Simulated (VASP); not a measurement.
# Si3N4 (Fd-3m) in VASP: a series of runs

Runs on Si3N4. Level: LDA. Tasks: single point, relaxation of cell and atoms.

Everything below comes from runs of VASP 6.6.1. Logs are shortened: lines on timing, memory, paths and dates and some standing lists are left out, and cuts for length are marked.

## Step 1: The cell of the first run

The structure is cubic, space group Fd-3m (No. 227). Conventional cell: a = 7.691 Å, b = 7.691 Å, c = 7.691 Å, α = 90.00°, β = 90.00°, γ = 90.00°. Si (site symmetry -3m) has 6 N at 1.87 Å within 2.5 Å. Si (site symmetry -43m) has 4 N at 1.76 Å within 2.3 Å. N (site symmetry 3m) has 4 Si at 1.76 to 1.87 Å within 2.3 Å.

## Step 2: Single point, LDA

The input, INCAR:

```
SYSTEM = Si3N4
PREC = Accurate
ENCUT = 520
EDIFF = 1E-6
ISMEAR = 0
SIGMA = 0.02
LREAL = .FALSE.
LASPH = .TRUE.
NELM = 60
ALGO = Normal
ISIF = 2
LWAVE = .FALSE.
LCHARG = .FALSE.
GGA = CA
NBANDS = 45
```

The input, KPOINTS:

```
Automatic mesh
0
G
  6 6 6
  0 0 0
```

The input, POSCAR:

```
Si3N4
1.0
    0.0000000000      3.8454291899      3.8454291899
    3.8454291899      0.0000000000      3.8454291899
    3.8454291899      3.8454291899      0.0000000000
Si N
6 8
Direct
    0.6250000000      0.6250000000      0.1250000000
    0.6250000000      0.1250000000      0.6250000000
    0.1250000000      0.6250000000      0.6250000000
    0.6250000000      0.6250000000      0.6250000000
    0.2500000000      0.2500000000      0.2500000000
    0.0000000000      0.0000000000      0.0000000000
    0.8675694658      0.8675694658      0.8675694658
    0.8527083975      0.3824305342      0.3824305342
    0.3824305342      0.3824305342      0.8527083975
    0.3824305342      0.8527083975      0.3824305342
    0.8675694658      0.8675694658      0.3972916025
    0.8675694658      0.3972916025      0.8675694658
    0.3824305342      0.3824305342      0.3824305342
    0.3972916025      0.8675694658      0.8675694658
```

Potentials or basis: VASP PAW LDA potentials, release 64 (Si, N).

Launch:

```sh
$ cat potpaw_LDA.64/Si/POTCAR potpaw_LDA.64/N/POTCAR > POTCAR
$ mpirun -np 1 vasp_std > vasp.out
```

OUTCAR:

```text
SYSTEM = Si3N4
   PREC = Accurate
   ENCUT = 520
   EDIFF = 1E-6
   ISMEAR = 0
   LREAL = .FALSE.
   LASPH = .TRUE.
   NELM = 60
   ISIF = 2
   GGA = CA

 ion  position               nearest neighbor table
   1  0.625  0.625  0.125-   7 1.87  13 1.87  10 1.87  12 1.87   8 1.87  14 1.87   4 2.72   2 2.72
                             3 2.72   4 2.72   2 2.72   3 2.72
   2  0.625  0.125  0.625-   7 1.87  13 1.87   9 1.87  11 1.87   8 1.87  14 1.87   4 2.72   1 2.72
                             1 2.72   3 2.72   4 2.72   3 2.72
   3  0.125  0.625  0.625-   7 1.87  13 1.87  10 1.87  11 1.87  12 1.87   9 1.87   4 2.72   1 2.72
                             2 2.72   1 2.72   2 2.72   4 2.72
   4  0.625  0.625  0.625-   8 1.87   9 1.87  10 1.87  11 1.87  12 1.87  14 1.87   1 2.72   2 2.72
                             3 2.72   1 2.72   2 2.72   3 2.72
   5  0.250  0.250  0.250-   8 1.76   9 1.76  10 1.76  13 1.76
   6  0.000  0.000  0.000-  11 1.76  12 1.76  14 1.76   7 1.76
   7  0.868  0.868  0.868-   6 1.76   3 1.87   2 1.87   1 1.87
   8  0.853  0.382  0.382-   5 1.76   4 1.87   1 1.87   2 1.87
   9  0.382  0.382  0.853-   5 1.76   4 1.87   2 1.87   3 1.87
  10  0.382  0.853  0.382-   5 1.76   4 1.87   1 1.87   3 1.87
  11  0.868  0.868  0.397-   6 1.76   4 1.87   2 1.87   3 1.87
  12  0.868  0.397  0.868-   6 1.76   4 1.87   1 1.87   3 1.87
  13  0.382  0.382  0.382-   5 1.76   3 1.87   2 1.87   1 1.87
  14  0.397  0.868  0.868-   6 1.76   4 1.87   1 1.87   2 1.87

  LATTYP: Found a face centered cubic cell.
 ALAT       =     7.6908583798

  Lattice vectors:

 A1 = (   0.0000000000,   3.8454291899,   3.8454291899)
 A2 = (   3.8454291899,   0.0000000000,   3.8454291899)
 A3 = (   3.8454291899,   3.8454291899,   0.0000000000)

Analysis of symmetry for initial positions (statically):
=====================================================================
 Subroutine PRICEL returns:
 Original cell was already a primitive cell.

 Routine SETGRP: Setting up the symmetry group for a
 face centered cubic supercell.

 Subroutine GETGRP returns: Found 48 space group operations
 (whereof 24 operations were pure point group operations)
 out of a pool of 48 trial point group operations.

The static configuration has the point symmetry T_d .
 The point group associated with its full space group is O_h .

Analysis of symmetry for dynamics (positions and initial velocities):
=====================================================================
 Subroutine PRICEL returns:
 Original cell was already a primitive cell.

 Routine SETGRP: Setting up the symmetry group for a
 face centered cubic supercell.

 Subroutine GETGRP returns: Found 48 space group operations
 (whereof 24 operations were pure point group operations)
 out of a pool of 48 trial point group operations.

The dynamic configuration has the point symmetry T_d .
 The point group associated with its full space group is O_h .

 Subroutine INISYM returns: Found 48 space group operations
 (whereof 24 operations are pure point group operations),
 and found     1 'primitive' translations

----------------------------------------------------------------------------------------

                                     Primitive cell

  volume of cell :     113.7272

  direct lattice vectors                    reciprocal lattice vectors
     0.000000000  3.845429190  3.845429190    -0.130024498  0.130024498  0.130024498
     3.845429190  0.000000000  3.845429190     0.130024498 -0.130024498  0.130024498
     3.845429190  3.845429190  0.000000000     0.130024498  0.130024498 -0.130024498

  length of vectors
     5.438258114  5.438258114  5.438258114     0.225209037  0.225209037  0.225209037

  position of ions in fractional coordinates (direct lattice)
     0.625000000  0.625000000  0.125000000
     0.625000000  0.125000000  0.625000000
     0.125000000  0.625000000  0.625000000
     0.625000000  0.625000000  0.625000000
     0.250000000  0.250000000  0.250000000
     0.000000000  0.000000000  0.000000000
     0.867569466  0.867569466  0.867569466
     0.852708398  0.382430534  0.382430534
     0.382430534  0.382430534  0.852708398
     0.382430534  0.852708398  0.382430534
     0.867569466  0.867569466  0.397291602
     0.867569466  0.397291602  0.867569466
     0.382430534  0.382430534  0.382430534
[... 31 lines left out ...]
     0.021670750 -0.021670750  0.021670750     0.000000000  0.166666667  0.000000000
     0.021670750  0.021670750 -0.021670750     0.000000000  0.000000000  0.166666667

  Length of vectors
     0.037534839  0.037534839  0.037534839

  Shift w.r.t. Gamma in fractional coordinates (k-lattice)
     0.000000000  0.000000000  0.000000000

 Subroutine IBZKPT returns following result:
 ===========================================

 Found     16 irreducible k-points:

 Following reciprocal coordinates:
            Coordinates               Weight
  0.000000  0.000000  0.000000      1.000000
  0.166667  0.000000  0.000000      8.000000
  0.333333  0.000000  0.000000      8.000000
  0.500000  0.000000  0.000000      4.000000
  0.166667  0.166667  0.000000      6.000000
  0.333333  0.166667  0.000000     24.000000
[... 8 lines left out ...]
 -0.333333  0.333333  0.166667     24.000000
 -0.333333  0.500000  0.166667     12.000000
   k-points           NKPTS =     16   k-points in BZ     NKDIM =     16   number of bands    NBANDS=     45
   number of dos      NEDOS =    301   number of ions     NIONS =     14
   total plane-waves  NPLWV =  64000
   dimension x,y,z NGX =    40 NGY =   40 NGZ =   40
   dimension x,y,z NGXF=    80 NGYF=   80 NGZF=   80
   ions per type =               6   8
   NGX,Y,Z   is equivalent  to a cutoff of  12.23, 12.23, 12.23 a.u.
   NGXF,Y,Z  is equivalent  to a cutoff of  24.46, 24.46, 24.46 a.u.
 SYSTEM =  Si3N4
   PREC   = accura    normal or accurate (medium, high low for compatibility)
   ISTART =      0    job   : 0-new  1-cont  2-samecut
   ICHARG =      2    charge: 1-file 2-atom 10-const
   ISPIN  =      1    spin polarized calculation?
   LNONCOLLINEAR =      F non collinear calculations
   LSORBIT =      F    spin-orbit coupling
   LASPH  =      T    aspherical Exc in radial PAW
   ENCUT  =  520.0 eV  38.22 Ry    6.18 a.u.  10.11 10.11 10.11*2*pi/ulx,y,z
   NELM   =     60;   NELMIN=  2; NELMDL= -5     # of ELM steps
   EDIFF  = 0.1E-05   stopping-criterion for ELM
   LREAL  =      F    real-space projection
   EDIFFG = 0.1E-04   stopping-criterion for IOM
   NSW    =      0    number of steps for IOM
   IBRION =     -1    ionic relax: 0-MD 1-quasi-New 2-CG
   NFREE  =      0    steps in history (QN), initial steepest desc. (CG)
   ISIF   =      2    stress and relaxation
   ISYM   =      2    0-nonsym 1-usesym 2-fastsym
   POTIM  = 0.5000    time-step for ionic-motion
   TEBEG  =    0.0;   TEEND  =   0.0 temperature during run
   PSTRESS=    0.0 pullay stress
   NELECT =      64.0000    total number of electrons
   NUPDOWN=      -1.0000    fix difference up-down
   EMIN   =  10.00;   EMAX   =-10.00  energy-range for DOS
   EFERMI =   0.00;   METHOD = LEGACY
   ISMEAR =     0;   SIGMA  =   0.02  broadening in eV -4-tet -1-fermi 0-gaus
   EFERMI_NEDOS =   21; number of points for ismear=-14 and -15
   IALGO  =     38    algorithm
   IMIX   =      4    mixing-type and parameters
     AMIX     =   0.40;   BMIX     =  1.00
     AMIX_MAG =   1.60;   BMIX_MAG =  1.00
  volume/ion in A,a.u.               =       8.12        54.82
  Fermi-wavevector in a.u.,A,eV,Ry     =   1.351595  2.554145 24.855257  1.826810
  Thomas-Fermi vector in A             =   2.479004
   LORBIT       =      0    0 simple, 1 ext, 2 COOP (PROOUT), +10 PAW based schemes
   GGA     = CA    functional components
   LHFCALC =     F    Hartree Fock is set to
   AEXX    =    0.0000 exact exchange contribution
   IVDW    =     0    specifies the selected vdW correction
   LEPSILON=     F    determine dielectric tensor
   LRPA    =     F    only Hartree local field effects (RPA)
 non-spin polarized calculation
 Gauss-broadening in eV      SIGMA  =   0.02
  energy-cutoff  :      520.00
  volume of cell :      113.73
 maximum number of plane-waves:      3119
   NGX = 21   NGY = 21   NGZ = 21

 number of electron      64.0000004 magnetization

 Free energy of the ion-electron system (eV)
  ---------------------------------------------------
  ext. energy  EPLUGINS =         0.00000000
  ---------------------------------------------------
  free energy    TOTEN  =      -125.55850103 eV

  energy without entropy =     -125.55850103  energy(sigma->0) =     -125.55850103

 E-fermi :   9.6732     XC(G=0): -12.6733

 val. band max:        9.4948838001   @ k =  -0.1667   0.1667   0.0000
 cond. band min:      12.8448631905   @ k =   0.0000   0.0000   0.0000
 fundamental gap:      3.3499793903
 Fermi energy:         9.6731731292

 k-point     1 :       0.0000    0.0000    0.0000
  band No.  band energies     occupation
      1      -9.5206      2.00000
      2      -6.0354      2.00000
      3      -5.0601      2.00000
      4      -5.0601      2.00000
      5      -5.0601      2.00000
      6      -4.0133      2.00000
[... 741 lines left out ...]
     43      19.4366      0.00000
     44      19.4366      0.00000
 [bands above 44 left out]

------------------------ aborting loop because EDIFF is reached ----------------------------------------

  FORCE on cell =-STRESS in cart. coord.  units (eV):
  Direction    XX          YY          ZZ          XY          YZ          ZX
  --------------------------------------------------------------------------------------
  -------------------------------------------------------------------------------------
  Total        0.5237152      0.5237152      0.5237152      0.0000000      0.0000000      0.0000000
  in kB        7.3780456      7.3780456      7.3780456      0.0000000      0.0000000      0.0000000
  external PRESSURE =       7.3780456 kB  Pullay stress =       0.0000000 kB

 VOLUME and BASIS-vectors are now :
 -----------------------------------------------------------------------------
  energy-cutoff  :      520.00
  volume of cell :      113.73
      direct lattice vectors                 reciprocal lattice vectors
     0.000000000  3.845429190  3.845429190    -0.130024498  0.130024498  0.130024498
     3.845429190  0.000000000  3.845429190     0.130024498 -0.130024498  0.130024498
     3.845429190  3.845429190  0.000000000     0.130024498  0.130024498 -0.130024498

 POSITION                                       TOTAL-FORCE (eV/Angst)
 -----------------------------------------------------------------------------------
      2.88407      2.88407      4.80679        -0.000000     -0.000000     -0.000000
      2.88407      4.80679      2.88407        -0.000000     -0.000000     -0.000000
      4.80679      2.88407      2.88407        -0.000000     -0.000000     -0.000000
      4.80679      4.80679      4.80679        -0.000000     -0.000000     -0.000000
      1.92271      1.92271      1.92271        -0.000000     -0.000000     -0.000000
      0.00000      0.00000      0.00000        -0.000000     -0.000000     -0.000000
      6.67235      6.67235      6.67235         0.008338      0.008338      0.008338
      2.94122      4.74964      4.74964        -0.008338      0.008338      0.008338
      4.74964      4.74964      2.94122         0.008338      0.008338     -0.008338
      4.74964      2.94122      4.74964         0.008338     -0.008338      0.008338
      4.86393      4.86393      6.67235        -0.008338     -0.008338      0.008338
      4.86393      6.67235      4.86393        -0.008338      0.008338     -0.008338
      2.94122      2.94122      2.94122        -0.008338     -0.008338     -0.008338
      6.67235      4.86393      4.86393         0.008338     -0.008338     -0.008338
 -----------------------------------------------------------------------------------
    total drift:                                0.000000      0.000000     -0.000000

  FREE ENERGIE OF THE ION-ELECTRON SYSTEM (eV)
  ---------------------------------------------------
  free  energy   TOTEN  =      -125.5585010309 eV

  energy  without entropy=     -125.5585010309  energy(sigma->0) =     -125.55850103
```

Run time: 68 s. Hardware: 1 thread of Intel Xeon 8481C, shared host; peak memory 0.22 GiB.

Results:

| Quantity | Value |
| --- | --- |
| Free energy | -125.5585 eV |
| Pressure | 0.7 GPa |
| Largest force | 0.014 eV/Å |
| Band gap on the k mesh | 3.35 eV (least direct gap 3.38 eV) |

Forces on the atoms (eV/Å):
```
Si   0.000  0.000  0.000
Si   0.000  0.000  0.000
Si   0.000  0.000  0.000
Si   0.000  0.000  0.000
Si   0.000  0.000  0.000
Si   0.000  0.000  0.000
N    0.008  0.008  0.008
N   -0.008  0.008  0.008
N    0.008  0.008 -0.008
N    0.008 -0.008  0.008
N   -0.008 -0.008  0.008
N   -0.008  0.008 -0.008
N   -0.008 -0.008 -0.008
N    0.008 -0.008 -0.008
```

A k mesh can miss the band edges.

[end of part 1 of 2]
